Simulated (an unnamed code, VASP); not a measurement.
**GeSe in VASP and in the unnamed code**

File INCAR:

```
PREC = Accurate
ENCUT = 500
EDIFF = 1E-6
ISMEAR = -1
SIGMA = 0.02
LREAL = False
LASPH = True
NELM = 200
ALGO = Normal
ISIF = 2
LWAVE = False
LCHARG = False
MAGMOM = 0 0 0 0 0 0 0 0 0 0 0 0 0 0 0 0 0 0 0 0 0 0 0 0
LORBIT = 11
LSORBIT = True
GGA_COMPAT = False
LORBMOM = True
GGA = PE
NBANDS = 98
KPAR = 4
```

The input KPOINTS:

```
regular mesh
0
Gamma
  2 6 6
```

Contents of POSCAR:

```
GeSe
1.0
   11.0103044784      0.0000000000      0.0000000000
    0.0000000000      3.8043314846      0.0000000000
    0.0000000000      0.0000000000      4.5363774144
Ge Se
4 4
Direct
    0.1254375754      0.7500000000      0.8860310700
    0.6254375754      0.7500000000      0.6139689300
    0.3745624246      0.2500000000      0.3860310700
    0.8745624246      0.2500000000      0.1139689300
    0.8516134824      0.7500000000      0.4877997361
    0.3516134824      0.7500000000      0.0122002639
    0.6483865176      0.2500000000      0.9877997361
    0.1483865176      0.2500000000      0.5122002639
```

Input for the unnamed code:

```yaml
crystal:
  lattice:
    - [11.0103044784, 0.0, 0.0]
    - [0.0, 3.8043314846, 0.0]
    - [0.0, 0.0, 4.5363774144]
  atoms:
    - { symbol: Ge, position: [0.1254375754, 0.75, 0.88603107] }
    - { symbol: Ge, position: [0.6254375754, 0.75, 0.61396893] }
    - { symbol: Ge, position: [0.3745624246, 0.25, 0.38603107] }
    - { symbol: Ge, position: [0.8745624246, 0.25, 0.11396893] }
    - { symbol: Se, position: [0.8516134824, 0.75, 0.4877997361] }
    - { symbol: Se, position: [0.3516134824, 0.75, 0.0122002639] }
    - { symbol: Se, position: [0.6483865176, 0.25, 0.9877997361] }
    - { symbol: Se, position: [0.1483865176, 0.25, 0.5122002639] }
kpoints:
  mp_grid: { grid: [2, 6, 6] }
  band_path:
    path:
      - [0.0, 0.0, 0.0]
      - [0.5, 0.0, 0.0]
      - [0.5, 0.5, 0.0]
      - [0.0, 0.5, 0.0]
      - [0.0, 0.0, 0.5]
      - [0.5, 0.0, 0.5]
      - [0.5, 0.5, 0.5]
      - [0.0, 0.5, 0.5]
    npoints: 1
hamiltonian:
  xc: pbe
scf:
  occupations: { method: fermi_dirac, width: 0.02 }
  n_extra_bands: 12
magnetization:
  noncollinear: true
  spin_orbit: true
output:
  forces: true
  stress: true
  eigenvalues: true
  write_density: true
  write_potential: true
  elf: true
  volumetric_format: npy
```

Alike in both runs: task single point; functional PBE; k mesh 2 × 6 × 6; occupations fermi-dirac, width 0.02 eV; non-collinear spin, spin-orbit coupling.

|  | VASP | unnamed code |
| --- | --- | --- |
| version | VASP 6.6.1 | unnamed code |
| potentials or method | VASP PAW PBE potentials, release 64 (Ge_d, Se) | plane waves, PAW |
| plane-wave cutoff (eV) | 500 | 420 |
| valence electrons in the cell | 80 | 120 |

|  | VASP | unnamed code | unnamed code less VASP |
| --- | --- | --- | --- |
| pressure (GPa) | 2.3 | 2.3 | -0.05 |
| traceless stress, the component that is largest in VASP (GPa) | 0.30 | 0.30 | -0.002 |
| rms of the force components (eV/Å) | 0.153 | 0.141 | -0.0120 |

Atom by atom the forces differ by 0.012 eV/Å (rms over components). With one functional, cell and mesh, what is left measures potentials, basis and numerics. VASP's potentials hold 80 valence electrons a cell and the unnamed code's 120, so a difference there can come from the potentials and not from the codes.

Cost of the runs:

|  | VASP | unnamed code |
| --- | --- | --- |
| wall time | not given | 9.8 s |
| run on | 4 cores (one MPI rank each) | 2 threads |
| processor | AMD EPYC 9R45 (Zen 5) | AMD EPYC 7R13 (Zen 3) |
| GPUs | none | 1 NVIDIA H100 GPU |
| launch command | `mpirun -np 4 vasp_ncl > vasp.out` | not recorded |

Each time is that of a single run on a shared host, so it is rough. A run may also have computed things that aren't shown. The unnamed code was a development build. These times show the scale of the cost.
